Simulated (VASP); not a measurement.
Here is a VASP 6.6.1 calculation.

File INCAR:

```
ALGO = Fast
EDIFF = 1E-6
ENCUT = 520
GGA = PS
ISIF = 2
ISMEAR = 0
LASPH = T
LCHARG = F
LREAL = F
LWAVE = F
NBANDS = 18
NELM = 80
PREC = Accurate
SIGMA = 0.15
```

File KPOINTS:

```
k-points
0
Gamma
  24 24 14
```

The input POSCAR:

```
Ag
1.0
    2.6376976549      0.0000000000      0.0000000000
   -1.3188488275      2.2843131767      0.0000000000
    0.0000000000      0.0000000000      4.6907149289
Ag
2
Direct
    0.3333333333      0.6666666667      0.2500000000
    0.6666666667      0.3333333333      0.7500000000
```

Potentials or basis: VASP PAW PBE potentials, release 64 (Ag).

The run is started by

```bash
$ cat potpaw_PBE.64/Ag/POTCAR > POTCAR
$ mpirun -np 1 vasp_std > vasp.out
```

(1) Predict the band gap on the k mesh.

(2) Predict the pressure.

Answers

(1) zero (bands 11 and 12 overlap by 8.73 eV).

(2) 32.6 GPa.

Caveat: the cell differs from its parent crystal (strain -0.080 along x and y, +0.000 along z); the stress differs along the axes, from 19 to 39 GPa; the PAW data sets were made with another functional, which shifts forces and pressure a little.

Cost: the PBEsol single point behind this (2 atoms in its input) took 3.1 min (wall time) on one MPI rank of Intel Xeon Platinum 8259CL (Skylake/Cascade Lake). The host was shared, so the time is rough.
